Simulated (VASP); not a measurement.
# BaTiO3 (Amm2) in VASP: a series of runs

BaTiO3 is run at these levels: PBEsol; tasks: single point.

All numbers are computed with VASP 6.6.1; they aren't measurements. Logs are shortened: lines on timing, memory, paths and dates and some standing lists are left out, and cuts for length are marked.

## 1. The cell of the first run

It takes space group Amm2 (No. 38, orthorhombic). The conventional cell has a = 3.950 Å, b = 5.657 Å, c = 5.677 Å, α = 90.00°, β = 90.00°, γ = 90.00°. Within 3.6 Å of Ba (site symmetry mm2) lie 12 O at 2.75 to 2.93 Å and 8 Ti at 3.40 to 3.52 Å. Within 2.5 Å of Ti (site symmetry mm2) lie 6 O at 1.87 to 2.15 Å. O (site symmetry m) has 2 Ti at 1.87 to 2.15 Å within 2.5 Å. Within 2.6 Å of O (site symmetry mm2) lie 2 Ti at 1.98 Å.

## 2. Single point, PBEsol

Input file INCAR:

```
PREC     = Accurate       # precision mode
ENCUT    = 1340           # plane-wave cutoff, eV
EDIFF    = 1E-6           # SCF threshold, eV
ISMEAR   = 0              # smearing method
SIGMA    = 0.02           # smearing width, eV
LREAL    = F              # projectors in reciprocal space
LASPH    = T              # aspherical terms in the spheres
NELM     = 120            # most SCF steps
ALGO     = Normal         # electronic algorithm
ISIF     = 2              # what is computed and relaxed
LWAVE    = F              # write WAVECAR
LCHARG   = T              # write CHGCAR
GGA      = PS             # functional
LELF     = T              # ELF
LVHAR    = T            
NBANDS   = 28             # bands
GGA_COMPAT= F
```

Input file KPOINTS:

```
regular mesh
0
Gamma
  6 6 6
```

Input file POSCAR:

```
BaTiO3
1.0
    3.9499158404      0.0000000000      0.0000000000
    0.0000000000      2.8284512550      2.8386567297
    0.0000000000     -2.8284512550      2.8386567297
Ba Ti O
1 1 3
Direct
    0.0000000000      0.0036319263      0.0036319263
    0.5000000000      0.5164790852      0.5164790852
    0.5000000000      0.9814796900      0.4903218796
    0.5000000000      0.4903218796      0.9814796900
    0.0000000000      0.4879874189      0.4879874189
```

Potentials or basis: VASP PAW PBE potentials, release 64 (Ba_sv, Ti_sv, O_h).

Launch:

```bash
cat potpaw_PBE.64/Ba_sv/POTCAR potpaw_PBE.64/Ti_sv/POTCAR potpaw_PBE.64/O_h/POTCAR > POTCAR
mpirun -np 1 vasp_std > vasp.out
```

OUTCAR:

```text
PREC = Accurate
   ENCUT = 1340
   EDIFF = 1E-6
   ISMEAR = 0
   LREAL = F
   LASPH = T
   NELM = 120
   ISIF = 2
   GGA = PS

 ion  position               nearest neighbor table
   1  0.000  0.004  0.004-   5 2.75   4 2.78   3 2.78   3 2.78   4 2.78   5 2.83   5 2.83   4 2.85
                             3 2.85   3 2.85   4 2.85   5 2.93   2 3.40   2 3.40   2 3.45   2 3.45
   2  0.500  0.516  0.516-   3 1.87   4 1.87   5 1.98   5 1.98   3 2.15   4 2.15   1 3.40   1 3.40
                             1 3.45   1 3.45   1 3.45   1 3.45   1 3.52   1 3.52
   3  0.500  0.981  0.490-   2 1.87   2 2.15   1 2.78   1 2.78   1 2.85   1 2.85
   4  0.500  0.490  0.981-   2 1.87   2 2.15   1 2.78   1 2.78   1 2.85   1 2.85
   5  0.000  0.488  0.488-   2 1.98   2 1.98   1 2.75   1 2.83   1 2.83   1 2.93

  LATTYP: Found a base centered orthorhombic cell.
 ALAT       =     5.6569025100
 B/A-ratio  =     1.0036081494
 C/A-ratio  =     0.6982471120

  Lattice vectors:

 A1 = (   0.0000000000,   2.8284512550,  -2.8386567297)
 A2 = (   0.0000000000,   2.8284512550,   2.8386567297)
 A3 = (   3.9499158404,   0.0000000000,   0.0000000000)

Analysis of symmetry for initial positions (statically):
=====================================================================
 Subroutine PRICEL returns:
 Original cell was already a primitive cell.

 Routine SETGRP: Setting up the symmetry group for a
 base centered orthorhombic supercell.

 Subroutine GETGRP returns: Found  4 space group operations
 (whereof  4 operations were pure point group operations)
 out of a pool of  8 trial point group operations.

The static configuration has the point symmetry C_2v.

Analysis of symmetry for dynamics (positions and initial velocities):
=====================================================================
 Subroutine PRICEL returns:
 Original cell was already a primitive cell.

 Routine SETGRP: Setting up the symmetry group for a
 base centered orthorhombic supercell.

 Subroutine GETGRP returns: Found  4 space group operations
 (whereof  4 operations were pure point group operations)
 out of a pool of  8 trial point group operations.

The dynamic configuration has the point symmetry C_2v.

 Subroutine INISYM returns: Found  4 space group operations
 (whereof  4 operations are pure point group operations),
 and found     1 'primitive' translations

----------------------------------------------------------------------------------------

                                     Primitive cell

  volume of cell :      63.4278

  direct lattice vectors                    reciprocal lattice vectors
     3.949915840  0.000000000  0.000000000     0.253169951  0.000000000  0.000000000
     0.000000000  2.828451255  2.838656730     0.000000000  0.176775187  0.176139649
     0.000000000 -2.828451255  2.838656730     0.000000000 -0.176775187  0.176139649

  length of vectors
     3.949915840  4.007256983  4.007256983     0.253169951  0.249548878  0.249548878

  position of ions in fractional coordinates (direct lattice)
     0.000000000  0.003631926  0.003631926
     0.500000000  0.516479085  0.516479085
     0.500000000  0.981479690  0.490321880
     0.500000000  0.490321880  0.981479690
     0.000000000  0.487987419  0.487987419

  ion indices of the primitive-cell ions
   primitive index   ion index
                 1           1
                 2           2
                 3           3
                 4           4
                 5           5

----------------------------------------------------------------------------------------

 KPOINTS: regular mesh

Automatic generation of k-mesh.
 Grid dimensions read from file:
 generate k-points for:    6    6    6

 Generating k-lattice:

  Cartesian coordinates                     Fractional coordinates (reciprocal lattice)
     0.042194992  0.000000000  0.000000000     0.166666667  0.000000000  0.000000000
     0.000000000  0.029462531  0.029356608     0.000000000  0.166666667  0.000000000
     0.000000000 -0.029462531  0.029356608     0.000000000  0.000000000  0.166666667

  Length of vectors
     0.042194992  0.041591480  0.041591480

  Shift w.r.t. Gamma in fractional coordinates (k-lattice)
     0.000000000  0.000000000  0.000000000

 Subroutine IBZKPT returns following result:
 ===========================================

 Found     52 irreducible k-points:

 Following reciprocal coordinates:
            Coordinates               Weight
  0.000000  0.000000  0.000000      1.000000
  0.166667  0.000000  0.000000      2.000000
  0.333333  0.000000  0.000000      2.000000
  0.500000  0.000000  0.000000      1.000000
  0.000000  0.166667  0.000000      4.000000
  0.166667  0.166667  0.000000      8.000000
[... 16 lines left out ...]
  0.333333  0.333333  0.166667      8.000000
  0.500000  0.333333  0.166667      4.000000
 [... further k-points ...]
   k-points           NKPTS =     52   k-points in BZ     NKDIM =     52   number of bands    NBANDS=     28
   number of dos      NEDOS =    301   number of ions     NIONS =      5
   total plane-waves  NPLWV = 110592
   dimension x,y,z NGX =    48 NGY =   48 NGZ =   48
   dimension x,y,z NGXF=    96 NGYF=   96 NGZF=   96
   ions per type =               1   1   3
   NGX,Y,Z   is equivalent  to a cutoff of  20.20, 19.91, 19.91 a.u.
   NGXF,Y,Z  is equivalent  to a cutoff of  40.40, 39.83, 39.83 a.u.
 SYSTEM =  unknown system
   PREC   = accura    normal or accurate (medium, high low for compatibility)
   ISTART =      0    job   : 0-new  1-cont  2-samecut
   ICHARG =      2    charge: 1-file 2-atom 10-const
   ISPIN  =      1    spin polarized calculation?
   LNONCOLLINEAR =      F non collinear calculations
   LSORBIT =      F    spin-orbit coupling
   LASPH  =      T    aspherical Exc in radial PAW
   ENCUT  = 1340.0 eV  98.49 Ry    9.92 a.u.  11.79 11.96 11.96*2*pi/ulx,y,z
   NELM   =    120;   NELMIN=  2; NELMDL= -5     # of ELM steps
   EDIFF  = 0.1E-05   stopping-criterion for ELM
   LREAL  =      F    real-space projection
   EDIFFG = 0.1E-04   stopping-criterion for IOM
   NSW    =      0    number of steps for IOM
   IBRION =     -1    ionic relax: 0-MD 1-quasi-New 2-CG
   NFREE  =      0    steps in history (QN), initial steepest desc. (CG)
   ISIF   =      2    stress and relaxation
   ISYM   =      2    0-nonsym 1-usesym 2-fastsym
   POTIM  = 0.5000    time-step for ionic-motion
   TEBEG  =    0.0;   TEEND  =   0.0 temperature during run
   PSTRESS=    0.0 pullay stress
   NELECT =      40.0000    total number of electrons
   NUPDOWN=      -1.0000    fix difference up-down
   EMIN   =  10.00;   EMAX   =-10.00  energy-range for DOS
   EFERMI =   0.00;   METHOD = LEGACY
   ISMEAR =     0;   SIGMA  =   0.02  broadening in eV -4-tet -1-fermi 0-gaus
   EFERMI_NEDOS =   21; number of points for ismear=-14 and -15
   IALGO  =     38    algorithm
   IMIX   =      4    mixing-type and parameters
     AMIX     =   0.40;   BMIX     =  1.00
     AMIX_MAG =   1.60;   BMIX_MAG =  1.00
  volume/ion in A,a.u.               =      12.69        85.61
  Fermi-wavevector in a.u.,A,eV,Ry     =   1.403896  2.652979 26.816059  1.970925
  Thomas-Fermi vector in A             =   2.526512
   LORBIT       =      0    0 simple, 1 ext, 2 COOP (PROOUT), +10 PAW based schemes
   GGA     = PS    functional components
   LHFCALC =     F    Hartree Fock is set to
   AEXX    =    0.0000 exact exchange contribution
   IVDW    =     0    specifies the selected vdW correction
   LEPSILON=     F    determine dielectric tensor
   LRPA    =     F    only Hartree local field effects (RPA)
 non-spin polarized calculation
 Gauss-broadening in eV      SIGMA  =   0.02
  energy-cutoff  :     1340.00
  volume of cell :       63.43
 maximum number of plane-waves:      7096
 NGX is ok and might be reduce to    48

 number of electron      40.0000002 magnetization

 Free energy of the ion-electron system (eV)
  ---------------------------------------------------
  ext. energy  EPLUGINS =         0.00000000
  ---------------------------------------------------
  free energy    TOTEN  =       -42.02753294 eV

  energy without entropy =      -42.02753294  energy(sigma->0) =      -42.02753294

 E-fermi :   4.3531     XC(G=0): -11.5659

 val. band max:        4.1300213054   @ k =   0.5000   0.5000   0.5000
 cond. band min:       6.2226186686   @ k =   0.0000   0.0000   0.0000
 fundamental gap:      2.0925973632
 Fermi energy:         4.3531241832

 k-point     1 :       0.0000    0.0000    0.0000
  band No.  band energies     occupation
      1     -51.9662      2.00000
      2     -28.3484      2.00000
      3     -28.3432      2.00000
      4     -28.3008      2.00000
      5     -20.6287      2.00000
      6     -12.6972      2.00000
[... 20 lines left out ...]
     27       9.1388      0.00000
     28      11.3902      0.00000

 k-point     2 :       0.1667    0.0000    0.0000
  band No.  band energies     occupation
      1     -51.9659      2.00000
      2     -28.3478      2.00000
      3     -28.3426      2.00000
      4     -28.3168      2.00000
      5     -20.5946      2.00000
      6     -12.7241      2.00000
[... 20 lines left out ...]
     27       9.6683      0.00000
     28      12.0656      0.00000

 k-point     3 :       0.3333    0.0000    0.0000
  band No.  band energies     occupation
      1     -51.9652      2.00000
      2     -28.3490      2.00000
      3     -28.3465      2.00000
      4     -28.3411      2.00000
      5     -20.5249      2.00000
      6     -12.8694      2.00000
[... 20 lines left out ...]
     27      10.8803      0.00000
     28      12.4023      0.00000

 k-point     4 :       0.5000    0.0000    0.0000
  band No.  band energies     occupation
      1     -51.9649      2.00000
      2     -28.3647      2.00000
      3     -28.3459      2.00000
      4     -28.3406      2.00000
      5     -20.4892      2.00000
      6     -12.9645      2.00000
[... 578 lines left out ...]
     27      11.5905      0.00000
     28      12.6143      0.00000

 k-point    23 :       0.3333    0.3333    0.1667
  band No.  band energies     occupation
      1     -51.9642      2.00000
      2     -28.3834      2.00000
      3     -28.3554      2.00000
      4     -28.3455      2.00000
      5     -20.4393      2.00000
      6     -12.4711      2.00000
[... 20 lines left out ...]
     27      12.3547      0.00000
     28      12.5090      0.00000

 k-point    24 :       0.5000    0.3333    0.1667
  band No.  band energies     occupation
      1     -51.9639      2.00000
      2     -28.3825      2.00000
      3     -28.3610      2.00000
      4     -28.3546      2.00000
      5     -20.4143      2.00000
      6     -12.4190      2.00000
[... 20 lines left out ...]
     27      12.3211      0.00000
     28      12.7404      0.00000

 [... further k-points ...]

------------------------ aborting loop because EDIFF is reached ----------------------------------------

  FORCE on cell =-STRESS in cart. coord.  units (eV):
  Direction    XX          YY          ZZ          XY          YZ          ZX
  --------------------------------------------------------------------------------------
  -------------------------------------------------------------------------------------
  Total        0.6819802      0.6816854      0.6678706      0.0000000      0.0000000      0.0000000
  in kB       17.2267342     17.2192871     16.8703260      0.0000000      0.0000000      0.0000000
  external PRESSURE =      17.1054491 kB  Pullay stress =       0.0000000 kB

 VOLUME and BASIS-vectors are now :
 -----------------------------------------------------------------------------
  energy-cutoff  :     1340.00
  volume of cell :       63.43
      direct lattice vectors                 reciprocal lattice vectors
     3.949915840  0.000000000  0.000000000     0.253169951  0.000000000  0.000000000
     0.000000000  2.828451255  2.838656730     0.000000000  0.176775187  0.176139649
     0.000000000 -2.828451255  2.838656730     0.000000000 -0.176775187  0.176139649

 POSITION                                       TOTAL-FORCE (eV/Angst)
 -----------------------------------------------------------------------------------
      0.00000      0.00000      0.02062         0.000000      0.000000     -0.038991
      1.97496      0.00000      2.93221         0.000000      0.000000     -0.022930
      1.97496      1.38922      4.17794         0.000000      0.000843      0.020618
      1.97496     -1.38922      4.17794         0.000000     -0.000843      0.020618
      0.00000      0.00000      2.77046         0.000000      0.000000      0.020685
 -----------------------------------------------------------------------------------
    total drift:                                0.000000      0.000000     -0.000746

  FREE ENERGIE OF THE ION-ELECTRON SYSTEM (eV)
  ---------------------------------------------------
  free  energy   TOTEN  =       -42.0275329427 eV

  energy  without entropy=      -42.0275329427  energy(sigma->0) =      -42.02753294
```

Run time: 6.8 min. Hardware: 1 thread of AMD EPYC 7R43 (Zen 3), shared host; peak memory 0.55 GiB.

What came out:

```
Free energy            : -42.0275 eV
Pressure               : 1.7 GPa
Largest force          : 0.039 eV/Å
Band gap on the k mesh : 2.09 eV (least direct gap 2.44 eV)
```

Forces on the atoms (eV/Å):
```
Ba   0.000  0.000 -0.039
Ti   0.000  0.000 -0.023
O    0.000  0.001  0.021
O    0.000 -0.001  0.021
O    0.000  0.000  0.021
```

Levels at points of the mesh, in eV from the valence-band top:
```tsv
k point	band 17	band 18	band 19	band 20	band 21	band 22	band 23	band 24
(0.00, 0.00, 0.00)	-1.16	-0.45	-0.44	-0.35	2.09	2.28	2.35	4.41
(0.50, 0.00, 0.00)	-1.78	-1.65	-1.11	-0.98	2.48	3.71	3.86	4.40
(0.00, 0.50, 0.00)	-1.92	-1.76	-0.91	-0.77	2.33	3.76	3.78	4.40
(0.50, 0.50, 0.00)	-1.71	-0.93	-0.91	-0.09	3.80	3.81	4.17	4.98
(0.00, 0.50, 0.50)	-1.65	-0.91	-0.86	-0.23	3.76	3.80	4.11	5.21
(0.50, 0.50, 0.50)	-2.40	-0.14	-0.02	0.00	4.35	4.38	4.47	6.51
```

Caveat: the PAW data sets were made with another functional, which shifts forces and pressure a little; spin-orbit coupling is left out, which moves the levels of the heavy elements.

## 3. Single point, PBEsol

This run uses another cell than the first one, of 13.11 Å³/atom.

Input file INCAR:

```
PREC = Accurate ; ENCUT = 600
EDIFF = 1E-6 ; ISMEAR = 0
SIGMA = 0.1 ; LREAL = F
LASPH = T ; NELM = 120
ALGO = Normal ; ISIF = 2
LWAVE = F ; LCHARG = T
GGA = PS ; LELF = T
LVHAR = T ; NBANDS = 28
GGA_COMPAT = F
```

Input file KPOINTS:

```
Automatic mesh
0
Gamma
  4 4 4
```

Input file POSCAR:

```
BaTiO3
1.0
    3.9833338700      0.0000000000      0.0000000000
    0.0000000000      2.8625951084      2.8753395310
    0.0000000000     -2.8625951084      2.8753395310
Ba Ti O
1 1 3
Direct
    0.0000000000      0.0034138500      0.0034138500
    0.5000000000      0.5185038200      0.5185038200
    0.5000000000      0.9784256700      0.4913519000
    0.5000000000      0.4913519000      0.9784256700
    0.0000000000      0.4882047600      0.4882047600
```

Potentials or basis: VASP PAW PBE potentials, release 64 (Ba_sv, Ti_sv, O).

Launch:

```bash
cat potpaw_PBE.64/Ba_sv/POTCAR potpaw_PBE.64/Ti_sv/POTCAR potpaw_PBE.64/O/POTCAR > POTCAR
mpirun -np 1 vasp_std > vasp.out
```

Wall time 58 s (1 thread of Oxide Virtual Turin-like, shared host); peak memory 0.17 GiB.

It converged, with:

* Free energy: -41.9997 eV
* Pressure: -3.1 GPa
* Largest force: 0.194 eV/Å
* Band gap on the k mesh: 2.10 eV (least direct gap 2.52 eV)

Forces on the atoms (eV/Å):
```
Ba   0.000  0.000  0.035
Ti   0.000  0.000  0.194
O    0.000 -0.028 -0.089
O    0.000  0.028 -0.089
O    0.000  0.000 -0.051
```

Stress tensor (GPa, compression positive):
```
-3.27  0.00  0.00
 0.00 -3.04  0.00
 0.00  0.00 -3.01
```

Levels at points of the mesh, in eV from the valence-band top:
| k point | band 16 | band 17 | band 18 | band 19 | band 20 | band 21 | band 22 | band 23 | band 24 | band 25 |
| --- | --- | --- | --- | --- | --- | --- | --- | --- | --- | --- |
| (0.00, 0.00, 0.00) | -1.33 | -1.12 | -0.53 | -0.50 | -0.42 | 2.10 | 2.30 | 2.38 | 4.27 | 4.32 |
| (0.50, 0.00, 0.00) | -2.19 | -1.69 | -1.59 | -1.17 | -1.04 | 2.49 | 3.60 | 3.76 | 4.26 | 5.80 |
| (0.00, 0.50, 0.00) | -1.89 | -1.88 | -1.71 | -0.95 | -0.79 | 2.33 | 3.64 | 3.66 | 4.26 | 5.98 |
| (0.50, 0.50, 0.00) | -2.68 | -1.73 | -0.96 | -0.93 | -0.09 | 3.69 | 3.71 | 4.04 | 4.75 | 7.60 |
| (0.00, 0.50, 0.50) | -2.70 | -1.67 | -0.94 | -0.87 | -0.26 | 3.65 | 3.69 | 3.97 | 5.02 | 7.52 |
| (0.50, 0.50, 0.50) | -2.45 | -2.42 | -0.17 | -0.02 | 0.00 | 4.19 | 4.23 | 4.33 | 6.32 | 6.46 |

Caveat: the cell stands under tension; the PAW data sets were made with another functional, which shifts forces and pressure a little; spin-orbit coupling is left out, which moves the levels of the heavy elements.

(Part 1 of 2 ends here.)
